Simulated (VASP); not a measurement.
# Ge (Fd-3m) in VASP: single point with PBE

Aim: the single point of Ge with PBE.

All numbers are computed with VASP 6.6.1; they aren't measurements. Logs are shortened: lines on timing, memory, paths and dates and some standing lists are left out, and cuts for length are marked.

### Step 1. The cell of the first run

Symmetry: Fd-3m, No. 227, cubic system. Conventional cell: a = 5.762 Å, b = 5.762 Å, c = 5.762 Å, α = 90.00°, β = 90.00°, γ = 90.00°. Ge (site symmetry -43m) has 4 Ge at 2.49 Å within 3.3 Å.

### Step 2. Single point, PBE

INCAR reads:

```
SYSTEM = Ge
PREC = Accurate
ENCUT = 500
EDIFF = 1E-6
ISMEAR = 0
SIGMA = 0.1
LREAL = .False.
LASPH = .True.
NELM = 120
ALGO = Normal
ISIF = 2
LWAVE = .False.
LCHARG = .True.
GGA = PE
LELF = .True.
LVHAR = .True.
NBANDS = 21
GGA_COMPAT = .False.
```

KPOINTS reads:

```
regular mesh
0
Gamma
  12 12 12
  0 0 0
```

POSCAR reads:

```
Ge
1.0
    0.0000000000      2.8808467959      2.8808467959
    2.8808467959      0.0000000000      2.8808467959
    2.8808467959      2.8808467959      0.0000000000
Ge
2
Direct
    0.0000000000      0.0000000000      0.0000000000
    0.2500000000      0.2500000000      0.2500000000
```

Potentials or basis: VASP PAW PBE potentials, release 64 (Ge_d).

Started as:

```bash
$ cat potpaw_PBE.64/Ge_d/POTCAR > POTCAR
$ mpirun -np 1 vasp_std > vasp.out
```

OUTCAR:

```text
SYSTEM = Ge
   PREC = Accurate
   ENCUT = 500
   EDIFF = 1E-6
   ISMEAR = 0
   LREAL = .False.
   LASPH = .True.
   NELM = 120
   ISIF = 2
   GGA = PE

 ion  position               nearest neighbor table
   1  0.000  0.000  0.000-   2 2.49   2 2.49   2 2.49   2 2.49
   2  0.250  0.250  0.250-   1 2.49   1 2.49   1 2.49   1 2.49

  LATTYP: Found a face centered cubic cell.
 ALAT       =     5.7616935918

  Lattice vectors:

 A1 = (   0.0000000000,   2.8808467959,   2.8808467959)
 A2 = (   2.8808467959,   0.0000000000,   2.8808467959)
 A3 = (   2.8808467959,   2.8808467959,   0.0000000000)

Analysis of symmetry for initial positions (statically):
=====================================================================
 Subroutine PRICEL returns:
 Original cell was already a primitive cell.

 Routine SETGRP: Setting up the symmetry group for a
 face centered cubic supercell.

 Subroutine GETGRP returns: Found 48 space group operations
 (whereof 24 operations were pure point group operations)
 out of a pool of 48 trial point group operations.

The static configuration has the point symmetry T_d .
 The point group associated with its full space group is O_h .

Analysis of symmetry for dynamics (positions and initial velocities):
=====================================================================
 Subroutine PRICEL returns:
 Original cell was already a primitive cell.

 Routine SETGRP: Setting up the symmetry group for a
 face centered cubic supercell.

 Subroutine GETGRP returns: Found 48 space group operations
 (whereof 24 operations were pure point group operations)
 out of a pool of 48 trial point group operations.

The dynamic configuration has the point symmetry T_d .
 The point group associated with its full space group is O_h .

 Subroutine INISYM returns: Found 48 space group operations
 (whereof 24 operations are pure point group operations),
 and found     1 'primitive' translations

----------------------------------------------------------------------------------------

                                     Primitive cell

  volume of cell :      47.8179

  direct lattice vectors                    reciprocal lattice vectors
     0.000000000  2.880846796  2.880846796    -0.173560080  0.173560080  0.173560080
     2.880846796  0.000000000  2.880846796     0.173560080 -0.173560080  0.173560080
     2.880846796  2.880846796  0.000000000     0.173560080  0.173560080 -0.173560080

  length of vectors
     4.074132610  4.074132610  4.074132610     0.300614877  0.300614877  0.300614877

  position of ions in fractional coordinates (direct lattice)
[... 79 lines left out ...]
   EDIFF  = 0.1E-05   stopping-criterion for ELM
   LREAL  =      F    real-space projection
   EDIFFG = 0.1E-04   stopping-criterion for IOM
   NSW    =      0    number of steps for IOM
   IBRION =     -1    ionic relax: 0-MD 1-quasi-New 2-CG
   NFREE  =      0    steps in history (QN), initial steepest desc. (CG)
   ISIF   =      2    stress and relaxation
   ISYM   =      2    0-nonsym 1-usesym 2-fastsym
   POTIM  = 0.5000    time-step for ionic-motion
   TEBEG  =    0.0;   TEEND  =   0.0 temperature during run
   PSTRESS=    0.0 pullay stress
   NELECT =      28.0000    total number of electrons
   NUPDOWN=      -1.0000    fix difference up-down
   EMIN   =  10.00;   EMAX   =-10.00  energy-range for DOS
   EFERMI =   0.00;   METHOD = LEGACY
   ISMEAR =     0;   SIGMA  =   0.10  broadening in eV -4-tet -1-fermi 0-gaus
   EFERMI_NEDOS =   21; number of points for ismear=-14 and -15
   IALGO  =     38    algorithm
   IMIX   =      4    mixing-type and parameters
     AMIX     =   0.40;   BMIX     =  1.00
     AMIX_MAG =   1.60;   BMIX_MAG =  1.00
  volume/ion in A,a.u.               =      23.91       161.35
  Fermi-wavevector in a.u.,A,eV,Ry     =   1.369611  2.588190 25.522288  1.875835
  Thomas-Fermi vector in A             =   2.495471
   LORBIT       =      0    0 simple, 1 ext, 2 COOP (PROOUT), +10 PAW based schemes
   GGA     = PE    functional components
   LHFCALC =     F    Hartree Fock is set to
   AEXX    =    0.0000 exact exchange contribution
   IVDW    =     0    specifies the selected vdW correction
   LEPSILON=     F    determine dielectric tensor
   LRPA    =     F    only Hartree local field effects (RPA)
 non-spin polarized calculation
 Gauss-broadening in eV      SIGMA  =   0.10
  energy-cutoff  :      500.00
  volume of cell :       47.82
 maximum number of plane-waves:      1243
 NGX is ok and might be reduce to    30

 number of electron      27.9999979 magnetization

 Free energy of the ion-electron system (eV)
  ---------------------------------------------------
  ext. energy  EPLUGINS =         0.00000000
  ---------------------------------------------------
  free energy    TOTEN  =        -9.03577007 eV

  energy without entropy =       -9.03532387  energy(sigma->0) =       -9.03554697

 E-fermi :   4.4537     XC(G=0):  -9.6686

 val. band max:        4.3203087162   @ k =   0.0833   0.0000   0.0000
 cond. band min:       4.4746111659   @ k =   0.0000   0.0000   0.0000
 fundamental gap:      0.1543024497
 Fermi energy:         4.4536647291

 k-point     1 :       0.0000    0.0000    0.0000
  band No.  band energies     occupation
      1     -20.2715      2.00000
      2     -20.2715      2.00000
      3     -20.2715      2.00000
      4     -20.2394      2.00000
      5     -20.2394      2.00000
      6     -20.0565      2.00000
[... 565 lines left out ...]
     20      13.9701      0.00000
     21      14.5835      0.00000

 [... further k-points ...]

------------------------ aborting loop because EDIFF is reached ----------------------------------------

  FORCE on cell =-STRESS in cart. coord.  units (eV):
  Direction    XX          YY          ZZ          XY          YZ          ZX
  --------------------------------------------------------------------------------------
  -------------------------------------------------------------------------------------
  Total       -0.0364060     -0.0364060     -0.0364060      0.0000000      0.0000000      0.0000000
  in kB       -1.2198131     -1.2198131     -1.2198131      0.0000000      0.0000000      0.0000000
  external PRESSURE =      -1.2198131 kB  Pullay stress =       0.0000000 kB

 VOLUME and BASIS-vectors are now :
 -----------------------------------------------------------------------------
  energy-cutoff  :      500.00
  volume of cell :       47.82
      direct lattice vectors                 reciprocal lattice vectors
     0.000000000  2.880846796  2.880846796    -0.173560080  0.173560080  0.173560080
     2.880846796  0.000000000  2.880846796     0.173560080 -0.173560080  0.173560080
     2.880846796  2.880846796  0.000000000     0.173560080  0.173560080 -0.173560080

 POSITION                                       TOTAL-FORCE (eV/Angst)
 -----------------------------------------------------------------------------------
      0.00000      0.00000      0.00000        -0.000000     -0.000000     -0.000000
      1.44042      1.44042      1.44042         0.000000      0.000000      0.000000
 -----------------------------------------------------------------------------------
    total drift:                                0.000000     -0.000000      0.000000

  FREE ENERGIE OF THE ION-ELECTRON SYSTEM (eV)
  ---------------------------------------------------
  free  energy   TOTEN  =        -9.0357700714 eV

  energy  without entropy=       -9.0353238726  energy(sigma->0) =       -9.03554697
```

OSZICAR:

```text
N       E                     dE             d eps       ncg     rms          rms(c)
DAV:   1     0.188334576635E+03    0.18833E+03   -0.14152E+04  3311   0.348E+03
DAV:   2     0.186762721554E+02   -0.16966E+03   -0.16469E+03  3029   0.617E+02
DAV:   3    -0.817217924967E+01   -0.26848E+02   -0.26664E+02  3479   0.142E+02
DAV:   4    -0.909134973994E+01   -0.91917E+00   -0.91828E+00  3424   0.307E+01
DAV:   5    -0.910677683088E+01   -0.15427E-01   -0.15427E-01  3427   0.442E+00    0.297E+00
DAV:   6    -0.905932001029E+01    0.47457E-01   -0.19266E-02  3705   0.148E+00    0.176E+00
DAV:   7    -0.903395210646E+01    0.25368E-01   -0.41248E-02  3228   0.193E+00    0.144E-01
DAV:   8    -0.903557523074E+01   -0.16231E-02   -0.57265E-03  3409   0.978E-01    0.408E-02
DAV:   9    -0.903573822844E+01   -0.16300E-03   -0.24585E-04  3423   0.222E-01    0.154E-02
DAV:  10    -0.903576789242E+01   -0.29664E-04   -0.50608E-05  3920   0.665E-02    0.569E-03
DAV:  11    -0.903577014128E+01   -0.22489E-05   -0.71181E-06  3777   0.440E-02    0.166E-03
DAV:  12    -0.903577007143E+01    0.69850E-07   -0.44072E-07  2142   0.137E-02
   1 F= -.90357701E+01 E0= -.90355470E+01  d E =-.446199E-03
```

stdout:

```text
POSCAR found type information on POSCAR Ge
 POSCAR found :  1 types and       2 ions
 scaLAPACK will be used
 LDA part: xc-table for (Slater+PW92), standard interpolation
 POSCAR, INCAR and KPOINTS ok, starting setup
 FFT: planning ... GRIDC
 FFT: planning ... GRID_SOFT
 FFT: planning ... GRID
 WAVECAR not read
 entering main loop
```

It took 70 s on 1 thread of Intel Xeon 8481C, shared host; peak memory 0.2 GiB.

What came out:

```yaml
Free_energy: -9.0358 eV
Pressure: -0.1 GPa
Band_gap_on_the_k_mesh: zero (filled and empty bands touch)
```

Caveat: semilocal functionals underestimate gaps, and a narrow one can read as zero.

The gap in the log of VASP goes by the Fermi energy; the results here count the filled bands.